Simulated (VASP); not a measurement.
A run of VASP 6.6.1 is set up as follows.

POSCAR

```
YSb2
1.0
    1.8012540000     -3.1850150000      0.0000000000
    1.8012540000      3.1850150000      0.0000000000
    0.0000000000      0.0000000000      7.5164550000
Sb Y
2 1
Direct
    0.0000000000      0.5000000000      0.3262350000
    0.5000000000      0.0000000000      0.6737650000
    0.0000000000      0.0000000000      0.0000000000
```

File INCAR.step1:

```
PREC = Accurate
ENCUT = 400
EDIFF = 1E-5
ISMEAR = 0
SIGMA = 0.05
LREAL = False
LASPH = True
NELM = 120
ALGO = Normal
ISIF = 2
LWAVE = True
NBANDS = 18
GGA = PE
GGA_COMPAT = False
```

INCAR.step2

```
PREC = Accurate
ENCUT = 400
EDIFF = 1E-6
ISMEAR = 0
SIGMA = 0.05
LREAL = False
LASPH = True
NELM = 120
ALGO = Normal
ISIF = 2
LWAVE = False
LCHARG = True
GGA = PE
LHFCALC = True
HFSCREEN = 0.2079
PRECFOCK = Normal
LELF = True
LVHAR = True
NBANDS = 18
ISTART = 1
GGA_COMPAT = False
```

KPOINTS

```
regular mesh
0
Gamma
  5 5 2
```

Potentials or basis: VASP PAW PBE potentials, release 64 (Sb, Y_sv).

Command:

```sh
$ cat potpaw_PBE.64/Sb/POTCAR potpaw_PBE.64/Y_sv/POTCAR > POTCAR
$ cp INCAR.step1 INCAR
$ mpirun -np 1 vasp_std > vasp.out
$ cp INCAR.step2 INCAR
$ mpirun -np 1 vasp_std > vasp.out
```

Question: What does it give for the band gap on the k mesh?

Answer: Zero (an odd number of electrons rules out a gap without spin polarisation).

Question: Predict the pressure.

Answer: -2.3 GPa.

Stress tensor (GPa, compression positive):
```
-1.01  0.00  0.00
 0.00 -1.13  0.00
 0.00  0.00 -4.80
```

Caveat: the k points lie up to 0.42 Å⁻¹ apart, too coarse for converged energies and pressures of a metal; the PAW data sets were made with another functional, which shifts forces and pressure a little; spin-orbit coupling is left out, which moves the levels of the heavy elements.

The HSE06 single point behind this (3 atoms in its input) took 25 min of wall time on one MPI rank of AMD EPYC 7R43 (Zen 3). The host was shared with other jobs.
